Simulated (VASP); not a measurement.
# MnO (Fm-3m) in VASP: single point with PBE

Aim: the single point of MnO with PBE.

Program: VASP 6.6.1. These are calculated values, not measurements. Logs are shortened: lines on timing, memory, paths and dates and some standing lists are left out, and cuts for length are marked.

**1. The cell of the first run**

It takes space group Fm-3m (No. 225, cubic). Conventional cell: a = 4.075 Å, b = 4.075 Å, c = 4.075 Å, α = 90.00°, β = 90.00°, γ = 90.00°. Mn (site symmetry m-3m) has 6 O at 2.04 Å within 2.7 Å. O (site symmetry m-3m) has 6 Mn at 2.04 Å within 2.7 Å.

**2. Single point, PBE (8.46 Å³/atom)**

The input, INCAR:

```
PREC     = Accurate       # precision mode
ENCUT    = 700            # plane-wave cutoff, eV
EDIFF    = 1E-6           # SCF threshold, eV
ISMEAR   = 0              # smearing method
SIGMA    = 0.05           # smearing width, eV
LREAL    = False          # projectors in reciprocal space
LASPH    = True           # aspherical terms in the spheres
NELM     = 120            # most SCF steps
ALGO     = Normal         # electronic algorithm
ISIF     = 2              # what is computed and relaxed
LWAVE    = False          # write WAVECAR
LCHARG   = False          # write CHGCAR
GGA      = PE             # functional
NBANDS   = 18             # bands
GGA_COMPAT= False
```

The input, KPOINTS:

```
regular mesh
0
Gamma
  14 14 14
```

The input, POSCAR:

```
MnO
1.0
    0.0000000000      2.0373341943      2.0373341943
    2.0373341943      0.0000000000      2.0373341943
    2.0373341943      2.0373341943      0.0000000000
Mn O
1 1
Direct
    0.0000000000      0.0000000000      0.0000000000
    0.5000000000      0.5000000000      0.5000000000
```

Potentials or basis: VASP PAW PBE potentials, release 64 (Mn_sv, O).

Started as:

```
$ cat potpaw_PBE.64/Mn_sv/POTCAR potpaw_PBE.64/O/POTCAR > POTCAR
$ mpirun -np 1 vasp_std > vasp.out
```

OUTCAR:

```text
PREC = Accurate
   ENCUT = 700
   EDIFF = 1E-6
   ISMEAR = 0
   LREAL = False
   LASPH = True
   NELM = 120
   ISIF = 2
   GGA = PE

 ion  position               nearest neighbor table
   1  0.000  0.000  0.000-   2 2.04   2 2.04   2 2.04   2 2.04   2 2.04   2 2.04
   2  0.500  0.500  0.500-   1 2.04   1 2.04   1 2.04   1 2.04   1 2.04   1 2.04

  LATTYP: Found a face centered cubic cell.
 ALAT       =     4.0746683886

  Lattice vectors:

 A1 = (   0.0000000000,   2.0373341943,   2.0373341943)
 A2 = (   2.0373341943,   0.0000000000,   2.0373341943)
 A3 = (   2.0373341943,   2.0373341943,   0.0000000000)

Analysis of symmetry for initial positions (statically):
=====================================================================
 Subroutine PRICEL returns:
 Original cell was already a primitive cell.

 Routine SETGRP: Setting up the symmetry group for a
 face centered cubic supercell.

 Subroutine GETGRP returns: Found 48 space group operations
 (whereof 48 operations were pure point group operations)
 out of a pool of 48 trial point group operations.

The static configuration has the point symmetry O_h .

Analysis of symmetry for dynamics (positions and initial velocities):
=====================================================================
 Subroutine PRICEL returns:
 Original cell was already a primitive cell.

 Routine SETGRP: Setting up the symmetry group for a
 face centered cubic supercell.

 Subroutine GETGRP returns: Found 48 space group operations
 (whereof 48 operations were pure point group operations)
 out of a pool of 48 trial point group operations.

The dynamic configuration has the point symmetry O_h .

 Subroutine INISYM returns: Found 48 space group operations
 (whereof 48 operations are pure point group operations),
 and found     1 'primitive' translations

----------------------------------------------------------------------------------------

                                     Primitive cell

  volume of cell :      16.9129

  direct lattice vectors                    reciprocal lattice vectors
     0.000000000  2.037334194  2.037334194    -0.245418744  0.245418744  0.245418744
     2.037334194  0.000000000  2.037334194     0.245418744 -0.245418744  0.245418744
     2.037334194  2.037334194  0.000000000     0.245418744  0.245418744 -0.245418744

  length of vectors
     2.881225649  2.881225649  2.881225649     0.425077735  0.425077735  0.425077735

  position of ions in fractional coordinates (direct lattice)
     0.000000000  0.000000000  0.000000000
     0.500000000  0.500000000  0.500000000

  ion indices of the primitive-cell ions
   primitive index   ion index
                 1           1
                 2           2

----------------------------------------------------------------------------------------

 KPOINTS: regular mesh

Automatic generation of k-mesh.
 Grid dimensions read from file:
 generate k-points for:   14   14   14

 Generating k-lattice:

  Cartesian coordinates                     Fractional coordinates (reciprocal lattice)
    -0.017529910  0.017529910  0.017529910     0.071428571  0.000000000  0.000000000
     0.017529910 -0.017529910  0.017529910     0.000000000  0.071428571  0.000000000
     0.017529910  0.017529910 -0.017529910     0.000000000  0.000000000  0.071428571

  Length of vectors
     0.030362695  0.030362695  0.030362695

  Shift w.r.t. Gamma in fractional coordinates (k-lattice)
     0.000000000  0.000000000  0.000000000

 Subroutine IBZKPT returns following result:
 ===========================================

 Found    104 irreducible k-points:

 Following reciprocal coordinates:
            Coordinates               Weight
  0.000000  0.000000  0.000000      1.000000
  0.071429  0.000000  0.000000      8.000000
  0.142857  0.000000  0.000000      8.000000
  0.214286  0.000000  0.000000      8.000000
  0.285714  0.000000  0.000000      8.000000
  0.357143  0.000000  0.000000      8.000000
[... 16 lines left out ...]
  0.214286  0.142857  0.000000     24.000000
  0.285714  0.142857  0.000000     24.000000
 [... further k-points ...]
   k-points           NKPTS =    104   k-points in BZ     NKDIM =    104   number of bands    NBANDS=     18
   number of dos      NEDOS =    301   number of ions     NIONS =      2
   total plane-waves  NPLWV =  21952
   dimension x,y,z NGX =    28 NGY =   28 NGZ =   28
   dimension x,y,z NGXF=    56 NGYF=   56 NGZF=   56
   ions per type =               1   1
   NGX,Y,Z   is equivalent  to a cutoff of  16.16, 16.16, 16.16 a.u.
   NGXF,Y,Z  is equivalent  to a cutoff of  32.31, 32.31, 32.31 a.u.
 SYSTEM =  unknown system
   PREC   = accura    normal or accurate (medium, high low for compatibility)
   ISTART =      0    job   : 0-new  1-cont  2-samecut
   ICHARG =      2    charge: 1-file 2-atom 10-const
   ISPIN  =      1    spin polarized calculation?
   LNONCOLLINEAR =      F non collinear calculations
   LSORBIT =      F    spin-orbit coupling
   LASPH  =      T    aspherical Exc in radial PAW
   ENCUT  =  700.0 eV  51.45 Ry    7.17 a.u.   6.22  6.22  6.22*2*pi/ulx,y,z
   NELM   =    120;   NELMIN=  2; NELMDL= -5     # of ELM steps
   EDIFF  = 0.1E-05   stopping-criterion for ELM
   LREAL  =      F    real-space projection
   EDIFFG = 0.1E-04   stopping-criterion for IOM
   NSW    =      0    number of steps for IOM
   IBRION =     -1    ionic relax: 0-MD 1-quasi-New 2-CG
   NFREE  =      0    steps in history (QN), initial steepest desc. (CG)
   ISIF   =      2    stress and relaxation
   ISYM   =      2    0-nonsym 1-usesym 2-fastsym
   POTIM  = 0.5000    time-step for ionic-motion
   TEBEG  =    0.0;   TEEND  =   0.0 temperature during run
   PSTRESS=    0.0 pullay stress
   NELECT =      21.0000    total number of electrons
   NUPDOWN=      -1.0000    fix difference up-down
   EMIN   =  10.00;   EMAX   =-10.00  energy-range for DOS
   EFERMI =   0.00;   METHOD = LEGACY
   ISMEAR =     0;   SIGMA  =   0.05  broadening in eV -4-tet -1-fermi 0-gaus
   EFERMI_NEDOS =   21; number of points for ismear=-14 and -15
   IALGO  =     38    algorithm
   IMIX   =      4    mixing-type and parameters
     AMIX     =   0.40;   BMIX     =  1.00
     AMIX_MAG =   1.60;   BMIX_MAG =  1.00
  volume/ion in A,a.u.               =       8.46        57.07
  Fermi-wavevector in a.u.,A,eV,Ry     =   1.759580  3.325124 42.125289  3.096121
  Thomas-Fermi vector in A             =   2.828514
   LORBIT       =      0    0 simple, 1 ext, 2 COOP (PROOUT), +10 PAW based schemes
   GGA     = PE    functional components
   LHFCALC =     F    Hartree Fock is set to
   AEXX    =    0.0000 exact exchange contribution
   IVDW    =     0    specifies the selected vdW correction
   LEPSILON=     F    determine dielectric tensor
   LRPA    =     F    only Hartree local field effects (RPA)
 non-spin polarized calculation
 Gauss-broadening in eV      SIGMA  =   0.05
  energy-cutoff  :      700.00
  volume of cell :       16.91
 maximum number of plane-waves:       725
 NGX is ok and might be reduce to    28
   NGX = 13   NGY = 13   NGZ = 13

 number of electron      21.0000004 magnetization

 Free energy of the ion-electron system (eV)
  ---------------------------------------------------
  ext. energy  EPLUGINS =         0.00000000
  ---------------------------------------------------
  free energy    TOTEN  =       -14.94587526 eV

  energy without entropy =      -14.93894854  energy(sigma->0) =      -14.94241190

 E-fermi :  12.8954     XC(G=0): -13.6253

 val. band max:       12.8928730018   @ k =   0.4286   0.2857   0.0000
 cond. band min:      12.9019018115   @ k =  -0.4286   0.1429   0.0714
 fundamental gap:      0.0090288097
 Fermi energy:        12.8953787866

 k-point     1 :       0.0000    0.0000    0.0000
  band No.  band energies     occupation
      1     -66.6552      2.00000
      2     -35.3747      2.00000
      3     -35.3747      2.00000
      4     -35.3747      2.00000
      5      -9.5882      2.00000
      6       7.9954      2.00000
[... 10 lines left out ...]
     17      32.4954      0.00000
     18      32.4954      0.00000

 k-point     2 :       0.0714    0.0000    0.0000
  band No.  band energies     occupation
      1     -66.6539      2.00000
      2     -35.3852      2.00000
      3     -35.3758      2.00000
      4     -35.3758      2.00000
      5      -9.5206      2.00000
      6       7.5983      2.00000
[... 10 lines left out ...]
     17      32.3802      0.00000
     18      32.6400      0.00000

 k-point     3 :       0.1429    0.0000    0.0000
  band No.  band energies     occupation
      1     -66.6503      2.00000
      2     -35.4148      2.00000
      3     -35.3789      2.00000
      4     -35.3789      2.00000
      5      -9.3265      2.00000
      6       6.6681      2.00000
[... 10 lines left out ...]
     17      31.9045      0.00000
     18      33.1130      0.00000

 k-point     4 :       0.2143    0.0000    0.0000
  band No.  band energies     occupation
      1     -66.6450      2.00000
      2     -35.4574      2.00000
      3     -35.3835      2.00000
      4     -35.3834      2.00000
      5      -9.0330      2.00000
      6       5.5659      2.00000
[... 375 lines left out ...]
      4     -35.3882      2.00000
      5      -9.2582      2.00000
      6       6.0785      2.00000
[... 10 lines left out ...]
     17      31.1805      0.00000
     18      32.6563      0.00000

 k-point    23 :       0.2143    0.1429    0.0000
  band No.  band energies     occupation
      1     -66.6447      2.00000
      2     -35.4391      2.00000
      3     -35.3948      2.00000
      4     -35.3925      2.00000
      5      -9.0621      2.00000
      6       5.4427      2.00000
[... 10 lines left out ...]
     17      30.6729      0.00000
     18      31.9408      0.00000

 k-point    24 :       0.2857    0.1429    0.0000
  band No.  band energies     occupation
      1     -66.6396      2.00000
      2     -35.4773      2.00000
      3     -35.4010      2.00000
      4     -35.3975      2.00000
      5      -8.7927      2.00000
      6       4.7883      2.00000
[... 10 lines left out ...]
     17      30.0118      0.00000
     18      32.5491      0.00000

 [... further k-points ...]

------------------------ aborting loop because EDIFF is reached ----------------------------------------

  FORCE on cell =-STRESS in cart. coord.  units (eV):
  Direction    XX          YY          ZZ          XY          YZ          ZX
  --------------------------------------------------------------------------------------
  -------------------------------------------------------------------------------------
  Total        0.4556342      0.4556342      0.4556342      0.0000000      0.0000000     -0.0000000
  in kB       43.1628422     43.1628422     43.1628422      0.0000000      0.0000000     -0.0000000
  external PRESSURE =      43.1628422 kB  Pullay stress =       0.0000000 kB

 VOLUME and BASIS-vectors are now :
 -----------------------------------------------------------------------------
  energy-cutoff  :      700.00
  volume of cell :       16.91
      direct lattice vectors                 reciprocal lattice vectors
     0.000000000  2.037334194  2.037334194    -0.245418744  0.245418744  0.245418744
     2.037334194  0.000000000  2.037334194     0.245418744 -0.245418744  0.245418744
     2.037334194  2.037334194  0.000000000     0.245418744  0.245418744 -0.245418744

 POSITION                                       TOTAL-FORCE (eV/Angst)
 -----------------------------------------------------------------------------------
      0.00000      0.00000      0.00000         0.000000      0.000000      0.000000
      2.03733      2.03733      2.03733        -0.000000     -0.000000     -0.000000
 -----------------------------------------------------------------------------------
    total drift:                                0.000000      0.000000      0.000000

  FREE ENERGIE OF THE ION-ELECTRON SYSTEM (eV)
  ---------------------------------------------------
  free  energy   TOTEN  =       -14.9458752637 eV

  energy  without entropy=      -14.9389485372  energy(sigma->0) =      -14.94241190
```

It took 29 s on 1 thread of Intel Xeon 6975P-C (Granite Rapids), shared host; peak memory 0.18 GiB.

What came out:

```yaml
Free_energy: -14.9459 eV
Pressure: 4.3 GPa
Band_gap_on_the_k_mesh: zero (an odd number of electrons rules out a gap without spin polarisation)
```

Caveat: the cell stands under pressure; an odd number of electrons without spin polarisation forces a metal; a magnetic or distorted state may lie lower; the run has no spin polarisation; semilocal functionals often make such compounds metallic where correlation or magnetic order opens a gap, which also shifts bond lengths. Spin polarisation is off, so any magnetic state and its effect on volume and gap are missing.
